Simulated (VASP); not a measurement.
# Pb in VASP: single point with LDA

Aim: the single point of Pb with LDA.

Program: VASP 6.6.1. These are calculated values, not measurements. Logs are shortened: lines on timing, memory, paths and dates and some standing lists are left out, and cuts for length are marked.

## 1. The cell of the first run

The cell holds a slab with vacuum, 3 atoms: a = 3.513 Å, b = 3.513 Å, c = 23.737 Å, α = 90.00°, β = 90.00°, γ = 120.00°.

## 2. Single point, LDA

INCAR

```
SYSTEM = Pb
  ALGO = Normal
  DIPOL = 0.5 0.5 0.406
  EDIFF = 1E-6
  ENCUT = 400
  GGA_COMPAT = .False.
  IDIPOL = 3
  ISIF = 2
  ISMEAR = 1
  LASPH = .True.
  LCHARG = .False.
  LDIPOL = .True.
  LREAL = .False.
  LWAVE = .False.
  NBANDS = 28
  NELM = 120
  NELMDL = -8
  PREC = Accurate
  SIGMA = 0.1
```

KPOINTS

```
k-points
0
Gamma
  12 12 1
  0 0 0
```

POSCAR

```
Pb
1.0
    3.5128968070      0.0000000000      0.0000000000
   -1.7564484035      3.0422578758      0.0000000000
    0.0000000000      0.0000000000     23.7373687089
Pb
3
Direct
    0.0000000000      0.0000000000      0.2948936795
    0.6666666667      0.3333333333      0.4051137329
    0.3333333333      0.6666666667      0.5171192024
```

Potentials or basis: VASP PAW LDA potentials, release 64 (Pb_d).

The run is started by

```bash
cat potpaw_LDA.64/Pb_d/POTCAR > POTCAR
mpirun -np 1 vasp_std > vasp.out
```

OUTCAR:

```text
SYSTEM = Pb
   EDIFF = 1E-6
   ENCUT = 400
   ISIF = 2
   ISMEAR = 1
   LASPH = .True.
   LREAL = .False.
   NELM = 120
   NELMDL = -8
   PREC = Accurate

 ion  position               nearest neighbor table
   1  0.000  0.000  0.295-   2 3.31   2 3.31   2 3.31
   2  0.667  0.333  0.405-   1 3.31   1 3.31   1 3.31   3 3.34   3 3.34   3 3.34
   3  0.333  0.667  0.517-   2 3.34   2 3.34   2 3.34

  LATTYP: Found a hexagonal cell.
 ALAT       =     3.5128968070
 C/A-ratio  =     6.7572063778

  Lattice vectors:

 A1 = (   3.5128968070,   0.0000000000,   0.0000000000)
 A2 = (  -1.7564484035,   3.0422578758,   0.0000000000)
 A3 = (   0.0000000000,   0.0000000000,  23.7373687089)

Analysis of symmetry for initial positions (statically):
=====================================================================
 Subroutine PRICEL returns:
 Original cell was already a primitive cell.

 Routine SETGRP: Setting up the symmetry group for a
 hexagonal supercell.

 Subroutine GETGRP returns: Found  6 space group operations
 (whereof  6 operations were pure point group operations)
 out of a pool of 24 trial point group operations.

The static configuration has the point symmetry C_3v.

Analysis of symmetry for dynamics (positions and initial velocities):
=====================================================================
 Subroutine PRICEL returns:
 Original cell was already a primitive cell.

 Routine SETGRP: Setting up the symmetry group for a
 hexagonal supercell.

 Subroutine GETGRP returns: Found  6 space group operations
 (whereof  6 operations were pure point group operations)
 out of a pool of 24 trial point group operations.

The dynamic configuration has the point symmetry C_3v.

 Subroutine INISYM returns: Found  6 space group operations
 (whereof  6 operations are pure point group operations),
 and found     1 'primitive' translations

----------------------------------------------------------------------------------------

                                     Primitive cell

  volume of cell :     253.6845

  direct lattice vectors                    reciprocal lattice vectors
     3.512896807  0.000000000  0.000000000     0.284665350  0.164351617  0.000000000
    -1.756448404  3.042257876  0.000000000     0.000000000  0.328703233  0.000000000
     0.000000000  0.000000000 23.737368709     0.000000000  0.000000000  0.042127668

  length of vectors
     3.512896807  3.512896807 23.737368709     0.328703233  0.328703233  0.042127668
[... 83 lines left out ...]
   ISIF   =      2    stress and relaxation
   ISYM   =      2    0-nonsym 1-usesym 2-fastsym
   POTIM  = 0.5000    time-step for ionic-motion
   TEBEG  =    0.0;   TEEND  =   0.0 temperature during run
   PSTRESS=    0.0 pullay stress
   NELECT =      42.0000    total number of electrons
   NUPDOWN=      -1.0000    fix difference up-down
   EMIN   =  10.00;   EMAX   =-10.00  energy-range for DOS
   EFERMI =   0.00;   METHOD = LEGACY
   ISMEAR =     1;   SIGMA  =   0.10  broadening in eV -4-tet -1-fermi 0-gaus
   EFERMI_NEDOS =   21; number of points for ismear=-14 and -15
   IALGO  =     38    algorithm
   IMIX   =      4    mixing-type and parameters
     AMIX     =   0.40;   BMIX     =  1.00
     AMIX_MAG =   1.60;   BMIX_MAG =  1.00
  volume/ion in A,a.u.               =      84.56       570.65
  Fermi-wavevector in a.u.,A,eV,Ry     =   0.898931  1.698734 10.994566  0.808078
  Thomas-Fermi vector in A             =   2.021702
   LORBIT       =      0    0 simple, 1 ext, 2 COOP (PROOUT), +10 PAW based schemes
   GGA     = CA    functional components
   LHFCALC =     F    Hartree Fock is set to
   AEXX    =    0.0000 exact exchange contribution
   IVDW    =     0    specifies the selected vdW correction
   LEPSILON=     F    determine dielectric tensor
   LRPA    =     F    only Hartree local field effects (RPA)
 non-spin polarized calculation
 Methfessel and Paxton  Order N= 1 SIGMA  =   0.10
  energy-cutoff  :      400.00
  volume of cell :      253.68
 maximum number of plane-waves:      4644
 NGX is ok and might be reduce to    24

 dipolmoment           0.000000      0.000000      0.002022 electrons x Angstroem

 number of electron      42.0000027 magnetization

 dipolmoment           0.000000      0.000000     -0.001042 electrons x Angstroem

 Free energy of the ion-electron system (eV)
  ---------------------------------------------------
  ext. energy  EPLUGINS =         0.00000000
  ---------------------------------------------------
  free energy    TOTEN  =       -12.11998483 eV

  energy without entropy =      -12.11692544  energy(sigma->0) =      -12.11896503

 E-fermi :  -0.0247     XC(G=0):  -4.3145

 val. band max:       -0.0724345477   @ k =   0.3333   0.2500   0.0000
 cond. band min:      -0.0227098524   @ k =   0.0833  -0.0000   0.0000
 fundamental gap:      0.0497246952
 Fermi energy:        -0.0246659993

 k-point     1 :       0.0000    0.0000    0.0000
  band No.  band energies     occupation
      1     -17.0539      2.00000
      2     -17.0289      2.00000
      3     -17.0073      2.00000
      4     -17.0073      2.00000
      5     -16.9689      2.00000
      6     -16.9689      2.00000
[... 578 lines left out ...]
     27       3.1720      0.00000
     28       6.6693      0.00000

------------------------ aborting loop because EDIFF is reached ----------------------------------------

 vacuum level on the upper side and lower side of the slab       (xc-potential included)        -0.159        -0.146

  FORCE on cell =-STRESS in cart. coord.  units (eV):
  Direction    XX          YY          ZZ          XY          YZ          ZX
  --------------------------------------------------------------------------------------
  -------------------------------------------------------------------------------------
  Total       -0.9741103     -0.9741103     -0.8066582      0.0000000     -0.0000000      0.0000000
  in kB       -6.1521188     -6.1521188     -5.0945537      0.0000000     -0.0000000      0.0000000
  external PRESSURE =      -5.7995971 kB  Pullay stress =       0.0000000 kB

 VOLUME and BASIS-vectors are now :
 -----------------------------------------------------------------------------
  energy-cutoff  :      400.00
  volume of cell :      253.68
      direct lattice vectors                 reciprocal lattice vectors
     3.512896807  0.000000000  0.000000000     0.284665350  0.164351617  0.000000000
    -1.756448404  3.042257876  0.000000000     0.000000000  0.328703233  0.000000000
     0.000000000  0.000000000 23.737368709     0.000000000  0.000000000  0.042127668

 POSITION                                       TOTAL-FORCE (eV/Angst)
 -----------------------------------------------------------------------------------
      0.00000      0.00000      7.00000        -0.000000     -0.000000      0.101949
      1.75645      1.01409      9.61633        -0.000000      0.000000      0.080871
     -0.00000      2.02817     12.27505         0.000000     -0.000000     -0.182820
 -----------------------------------------------------------------------------------
    total drift:                               -0.000000     -0.000000      0.000077

  FREE ENERGIE OF THE ION-ELECTRON SYSTEM (eV)
  ---------------------------------------------------
  free  energy   TOTEN  =       -12.1199848270 eV

  energy  without entropy=      -12.1169254435  energy(sigma->0) =      -12.11896503

 vacuum level on the upper side and lower side of the slab         3.800         3.813
```

stdout:

```text
POSCAR found type information on POSCAR Pb
 POSCAR found :  1 types and       3 ions
 scaLAPACK will be used
 LDA part: xc-table for (Slater(with rela. corr.)+CA(PZ))
 , standard interpolation
 POSCAR, INCAR and KPOINTS ok, starting setup
 FFT: planning ... GRIDC
 FFT: planning ... GRID_SOFT
 FFT: planning ... GRID
 WAVECAR not read
 entering main loop
```

Run time: 2.3 min. Hardware: 1 thread of Intel Xeon 8481C, shared host; peak memory 0.25 GiB.

Results:

```
Free energy            : -12.1200 eV
Largest force          : 0.183 eV/Å
Band gap on the k mesh : zero (bands 21 and 22 overlap by 3.80 eV)
```

Forces on the atoms (eV/Å):
```
Pb   0.000  0.000  0.102
Pb   0.000  0.000  0.081
Pb   0.000  0.000 -0.183
```

Caveat: spin-orbit coupling is left out, which moves the levels of the heavy elements.

The gap in the log of VASP goes by the Fermi energy; the results here count the filled bands.